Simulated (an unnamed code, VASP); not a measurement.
**Two plane-wave programs on KTaO3**

```
K Ta O
1.0
     3.99980   -0.21052   -0.21052
    -0.21052    3.99980   -0.21052
    -0.21052   -0.21052    3.99980
K Ta O
1 1 3
Direct
  0.50000 0.50000 0.50000
  0.00000 0.00000 0.00000
  0.50000 0.00000 0.00000
  0.00000 0.50000 0.00000
  0.00000 0.00000 0.50000
```

Alike in both runs: task single point; functional r2SCAN; k mesh 6 × 6 × 6; occupations gaussian, width 0.05 eV; no spin polarisation.

|  | VASP | unnamed code |
| --- | --- | --- |
| version | VASP 6.6.1 | unnamed code |
| potentials or method | VASP PAW PBE potentials, release 64 (K_sv, Ta_pv, O) | scalar-relativistic, plane waves, PAW |
| plane-wave cutoff (eV) | 520 | 500 |
| valence electrons in the cell | 38 | 40 |

VASP gave:

```
gap on the k mesh at the Fermi level (eV)                     : 1.85
least direct gap on the mesh (eV)                             : 2.26
pressure (GPa)                                                : 0.9
traceless stress, the component that is largest in VASP (GPa) : 11.62
```

Question: Which values does the unnamed code return?

Answer: gap on the k mesh at the Fermi level (eV): 1.88; least direct gap on the mesh (eV): 2.28; pressure (GPa): -0.1; traceless stress, the component that is largest in VASP (GPa): 11.60.

VASP's potentials were made for PBE, not for r2SCAN. The functional is the same, so the differences come from potentials, cutoffs and numerics. VASP's potentials hold 38 valence electrons a cell and the unnamed code's 40, so a difference there can come from the potentials and not from the codes.

Spin-orbit coupling is off throughout.

How long it took:

|  | VASP | unnamed code |
| --- | --- | --- |
| wall time | not given | 4.5 s |
| run on | 1 core | 1 thread |
| processor | Intel Xeon 6975P-C (Granite Rapids) | virtual AMD Turin (Zen 5) |
| launch command | `mpirun -np 1 vasp_std > vasp.out` | `dft run input.yaml --threads 1 --pin off --max-ram 2560MiB --backend cpu --events-out ev --progress --plain --runs-dir out` |

Each run was timed once on a host shared with other jobs, which can slow it. A run may also have computed things that aren't shown. The unnamed code was a development build. These times show the scale of the cost.
